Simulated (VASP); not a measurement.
# ZnCdSe4S2 (P-4) in VASP: a series of runs, part 2 of 2

VASP 6.6.1. The steps go on from the part before.

## (3) Single point, PBE

This run uses another cell than the first one, of 28.59 Å³/atom.

File INCAR:

```
PREC     = Accurate       # precision mode
ENCUT    = 500            # plane-wave cutoff, eV
EDIFF    = 1E-6           # SCF threshold, eV
ISMEAR   = 0              # smearing method
SIGMA    = 0.2            # smearing width, eV
LREAL    = False          # projectors in reciprocal space
LASPH    = True           # aspherical terms in the spheres
NELM     = 120            # most SCF steps
ALGO     = Normal         # electronic algorithm
ISIF     = 2              # what is computed and relaxed
LWAVE    = False          # write WAVECAR
LCHARG   = False          # write CHGCAR
GGA      = PE             # functional
NBANDS   = 40             # bands
GGA_COMPAT= False
```

File KPOINTS:

```
regular mesh
0
Gamma
  3 3 4
```

File POSCAR:

```
ZnCdSe4S2
1.0
    7.0468374273      0.0000000000      0.0000000000
    0.0000000000      7.0468374273      0.0000000000
    0.0000000000      0.0000000000      4.6058444213
Zn Cd Se S
1 1 4 2
Direct
    0.0000000000      0.0000000000      0.0000000000
    0.5000000000      0.5000000000      0.0000000000
    0.1779591561      0.6954452335      0.1437708436
    0.8220408439      0.3045547665      0.1437708436
    0.3045547665      0.1779591561      0.8562291564
    0.6954452335      0.8220408439      0.8562291564
    0.0000000000      0.5000000000     -0.1286083822
    0.5000000000      0.0000000000      1.1286083822
```

Potentials or basis: VASP PAW PBE potentials, release 64 (Zn, Cd, Se, S).

The run is started by

```sh
> cat potpaw_PBE.64/Zn/POTCAR potpaw_PBE.64/Cd/POTCAR potpaw_PBE.64/Se/POTCAR potpaw_PBE.64/S/POTCAR > POTCAR
> mpirun -np 1 vasp_std > vasp.out
```

OUTCAR:

```text
PREC = Accurate
   ENCUT = 500
   EDIFF = 1E-6
   ISMEAR = 0
   LREAL = False
   LASPH = True
   NELM = 120
   ISIF = 2
   GGA = PE

 ion  position               nearest neighbor table
   1  0.000  0.000  0.000-   3 2.57   4 2.57   5 2.57   6 2.57
   2  0.500  0.500  0.000-   3 2.74   4 2.74   5 2.74   6 2.74
   3  0.178  0.695  0.144-   7 2.25   1 2.57   2 2.74
   4  0.822  0.305  0.144-   7 2.25   1 2.57   2 2.74
   5  0.305  0.178  0.856-   8 2.25   1 2.57   2 2.74
   6  0.695  0.822  0.856-   8 2.25   1 2.57   2 2.74
   7  0.000  0.500  0.871-   3 2.25   4 2.25
   8  0.500  0.000  0.129-   5 2.25   6 2.25

  LATTYP: Found a simple tetragonal cell.
 ALAT       =     7.0468374273
 C/A-ratio  =     0.6536044671

  Lattice vectors:

 A1 = (   7.0468374273,   0.0000000000,   0.0000000000)
 A2 = (   0.0000000000,   7.0468374273,   0.0000000000)
 A3 = (   0.0000000000,   0.0000000000,   4.6058444213)

Analysis of symmetry for initial positions (statically):
=====================================================================
 Subroutine PRICEL returns:
 Original cell was already a primitive cell.

 Routine SETGRP: Setting up the symmetry group for a
 simple tetragonal supercell.

 Subroutine GETGRP returns: Found  4 space group operations
 (whereof  4 operations were pure point group operations)
 out of a pool of 16 trial point group operations.

The static configuration has the point symmetry S_4 .

Analysis of symmetry for dynamics (positions and initial velocities):
=====================================================================
 Subroutine PRICEL returns:
 Original cell was already a primitive cell.

 Routine SETGRP: Setting up the symmetry group for a
 simple tetragonal supercell.

 Subroutine GETGRP returns: Found  4 space group operations
 (whereof  4 operations were pure point group operations)
 out of a pool of 16 trial point group operations.

The dynamic configuration has the point symmetry S_4 .

 Subroutine INISYM returns: Found  4 space group operations
 (whereof  4 operations are pure point group operations),
 and found     1 'primitive' translations

----------------------------------------------------------------------------------------

                                     Primitive cell

  volume of cell :     228.7166

  direct lattice vectors                    reciprocal lattice vectors
     7.046837427  0.000000000  0.000000000     0.141907630  0.000000000  0.000000000
     0.000000000  7.046837427  0.000000000     0.000000000  0.141907630  0.000000000
     0.000000000  0.000000000  4.605844421     0.000000000  0.000000000  0.217115453

  length of vectors
     7.046837427  7.046837427  4.605844421     0.141907630  0.141907630  0.217115453

  position of ions in fractional coordinates (direct lattice)
     0.000000000  0.000000000  0.000000000
     0.500000000  0.500000000  0.000000000
     0.177959156  0.695445234  0.143770844
     0.822040844  0.304554766  0.143770844
     0.304554766  0.177959156  0.856229156
[... 43 lines left out ...]
  0.000000  0.000000  0.000000      1.000000
  0.333333  0.000000  0.000000      4.000000
  0.333333  0.333333  0.000000      4.000000
  0.000000  0.000000  0.250000      2.000000
  0.333333  0.000000  0.250000      8.000000
  0.333333  0.333333  0.250000      8.000000
  0.000000  0.000000  0.500000      1.000000
  0.333333  0.000000  0.500000      4.000000
  0.333333  0.333333  0.500000      4.000000
   k-points           NKPTS =      9   k-points in BZ     NKDIM =      9   number of bands    NBANDS=     40
   number of dos      NEDOS =    301   number of ions     NIONS =      8
   total plane-waves  NPLWV = 104976
   dimension x,y,z NGX =    54 NGY =   54 NGZ =   36
   dimension x,y,z NGXF=   108 NGYF=  108 NGZF=   72
   ions per type =               1   1   4   2
   NGX,Y,Z   is equivalent  to a cutoff of  12.74, 12.74, 12.99 a.u.
   NGXF,Y,Z  is equivalent  to a cutoff of  25.48, 25.48, 25.99 a.u.
 SYSTEM =  unknown system
   PREC   = accura    normal or accurate (medium, high low for compatibility)
   ISTART =      0    job   : 0-new  1-cont  2-samecut
   ICHARG =      2    charge: 1-file 2-atom 10-const
   ISPIN  =      1    spin polarized calculation?
   LNONCOLLINEAR =      F non collinear calculations
   LSORBIT =      F    spin-orbit coupling
   LASPH  =      T    aspherical Exc in radial PAW
   ENCUT  =  500.0 eV  36.75 Ry    6.06 a.u.  12.85 12.85  8.40*2*pi/ulx,y,z
   NELM   =    120;   NELMIN=  2; NELMDL= -5     # of ELM steps
   EDIFF  = 0.1E-05   stopping-criterion for ELM
   LREAL  =      F    real-space projection
   EDIFFG = 0.1E-04   stopping-criterion for IOM
   NSW    =      0    number of steps for IOM
   IBRION =     -1    ionic relax: 0-MD 1-quasi-New 2-CG
   NFREE  =      0    steps in history (QN), initial steepest desc. (CG)
   ISIF   =      2    stress and relaxation
   ISYM   =      2    0-nonsym 1-usesym 2-fastsym
   POTIM  = 0.5000    time-step for ionic-motion
   TEBEG  =    0.0;   TEEND  =   0.0 temperature during run
   PSTRESS=    0.0 pullay stress
   NELECT =      60.0000    total number of electrons
   NUPDOWN=      -1.0000    fix difference up-down
   EMIN   =  10.00;   EMAX   =-10.00  energy-range for DOS
   EFERMI =   0.00;   METHOD = LEGACY
   ISMEAR =     0;   SIGMA  =   0.20  broadening in eV -4-tet -1-fermi 0-gaus
   EFERMI_NEDOS =   21; number of points for ismear=-14 and -15
   IALGO  =     38    algorithm
   IMIX   =      4    mixing-type and parameters
     AMIX     =   0.40;   BMIX     =  1.00
     AMIX_MAG =   1.60;   BMIX_MAG =  1.00
  volume/ion in A,a.u.               =      28.59       192.93
  Fermi-wavevector in a.u.,A,eV,Ry     =   1.047995  1.980424 14.943198  1.098294
  Thomas-Fermi vector in A             =   2.182899
   LORBIT       =      0    0 simple, 1 ext, 2 COOP (PROOUT), +10 PAW based schemes
   GGA     = PE    functional components
   LHFCALC =     F    Hartree Fock is set to
   AEXX    =    0.0000 exact exchange contribution
   IVDW    =     0    specifies the selected vdW correction
   LEPSILON=     F    determine dielectric tensor
   LRPA    =     F    only Hartree local field effects (RPA)
 non-spin polarized calculation
 Gauss-broadening in eV      SIGMA  =   0.20
  energy-cutoff  :      500.00
  volume of cell :      228.72
 maximum number of plane-waves:      5825
 NGX is ok and might be reduce to    54
   NGX = 25   NGY = 25   NGZ = 17

 number of electron      59.9999982 magnetization

 Free energy of the ion-electron system (eV)
  ---------------------------------------------------
  ext. energy  EPLUGINS =         0.00000000
  ---------------------------------------------------
  free energy    TOTEN  =       -24.93587120 eV

  energy without entropy =      -24.93347569  energy(sigma->0) =      -24.93467344

 E-fermi :   1.6099     XC(G=0):  -8.3235

 val. band max:        1.3293785596   @ k =   0.0000   0.0000   0.0000
 cond. band min:       1.8268483996   @ k =   0.0000   0.0000   0.0000
 fundamental gap:      0.4974698400
 Fermi energy:         1.6098632789

 k-point     1 :       0.0000    0.0000    0.0000
  band No.  band energies     occupation
      1     -13.7122      2.00000
      2     -13.1262      2.00000
      3     -11.4352      2.00000
      4     -11.4352      2.00000
      5      -9.4300      2.00000
      6      -8.7180      2.00000
[... 376 lines left out ...]
     39       7.1488      0.00000
     40       7.4772      0.00000

------------------------ aborting loop because EDIFF is reached ----------------------------------------

  FORCE on cell =-STRESS in cart. coord.  units (eV):
  Direction    XX          YY          ZZ          XY          YZ          ZX
  --------------------------------------------------------------------------------------
  -------------------------------------------------------------------------------------
  Total        0.1240380      0.1240380      0.1479153     -0.0000001      0.0000000      0.0000000
  in kB        0.8688955      0.8688955      1.0361579     -0.0000004      0.0000000      0.0000000
  external PRESSURE =       0.9246496 kB  Pullay stress =       0.0000000 kB

 VOLUME and BASIS-vectors are now :
 -----------------------------------------------------------------------------
  energy-cutoff  :      500.00
  volume of cell :      228.72
      direct lattice vectors                 reciprocal lattice vectors
     7.046837427  0.000000000  0.000000000     0.141907630  0.000000000  0.000000000
     0.000000000  7.046837427  0.000000000     0.000000000  0.141907630  0.000000000
     0.000000000  0.000000000  4.605844421     0.000000000  0.000000000  0.217115453

 POSITION                                       TOTAL-FORCE (eV/Angst)
 -----------------------------------------------------------------------------------
      0.00000      0.00000      0.00000         0.000000      0.000000      0.000000
      3.52342      3.52342      0.00000         0.000000      0.000000      0.000000
      1.25405      4.90069      0.66219        -0.043509     -0.015762      0.017414
      5.79279      2.14615      0.66219         0.043509      0.015762      0.017414
      2.14615      1.25405      3.94366         0.015762     -0.043509     -0.017414
      4.90069      5.79279      3.94366        -0.015762      0.043509     -0.017414
      0.00000      3.52342      4.01349         0.000000      0.000000     -0.015845
      3.52342      0.00000      0.59235         0.000000      0.000000      0.015845
 -----------------------------------------------------------------------------------
    total drift:                               -0.000000     -0.000000      0.000000

  FREE ENERGIE OF THE ION-ELECTRON SYSTEM (eV)
  ---------------------------------------------------
  free  energy   TOTEN  =       -24.9358711972 eV

  energy  without entropy=      -24.9334756867  energy(sigma->0) =      -24.93467344
```

It took 95 s on 1 thread of Intel Xeon 8481C, shared host; peak memory 0.35 GiB.

Results:

| Property | Result |
| --- | --- |
| Free energy | -24.9359 eV |
| Pressure | 0.1 GPa |
| Largest force | 0.049 eV/Å |
| Band gap on the k mesh | 0.50 eV |

Forces in eV/Å, atoms in the order of the input:
```
Zn   0.000  0.000  0.000
Cd   0.000  0.000  0.000
Se  -0.044 -0.016  0.017
Se   0.044  0.016  0.017
Se   0.016 -0.044 -0.017
Se  -0.016  0.044 -0.017
S    0.000  0.000 -0.016
S    0.000  0.000  0.016
```

A k mesh can miss the band edges.
